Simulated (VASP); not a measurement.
S:

```
S
1.0
     2.36648    0.00000    0.00000
    -1.18324    2.04943    0.00000
     0.00000    0.00000    3.29888
S
2
Cartesian
  0.0000 1.3663 0.8247
  1.1832 0.6831 2.4742
```

This isn't the form of S at room conditions, which is orthorhombic, of S8 rings.

Base run:

| Quantity | Value |
| --- | --- |
| Program | VASP 6.6.1 |
| Functional | PBEsol |
| Potentials or basis | VASP PAW PBE potentials, release 64 (S) |
| Cutoff | 500 eV |
| k mesh | 15 × 15 × 8 |
| Occupations | fermi-dirac, width 0.05 eV |
| Spin | no spin polarisation |

Its results: band gap on the k mesh zero (bands 6 and 7 overlap by 10.15 eV); pressure 206.0 GPa.

**Question.** The run is repeated on the same cell with these changes: dispersion from none to D4. What comes out?

**Answer.** Band gap on the k mesh zero (bands 6 and 7 overlap by 10.15 eV); pressure 199.0 GPa.

Dispersion adds attraction, which lowers the pressure at fixed volume and, as a term added to the energy, leaves the levels alone.

Caveats: the cell stands under pressure; the PAW data sets were made with another functional, which shifts forces and pressure a little.

Wall times with 2 atoms in the input: PBEsol single point, 20 s on one MPI rank of Intel Xeon (Emerald Rapids); PBEsol+D4 single point, 22 s on one MPI rank of Intel Xeon 8481C. Launch command: `mpirun -np 1 vasp_std > vasp.out`. Each time covers all that its run computed. The hosts were shared with other jobs, which can slow a run.
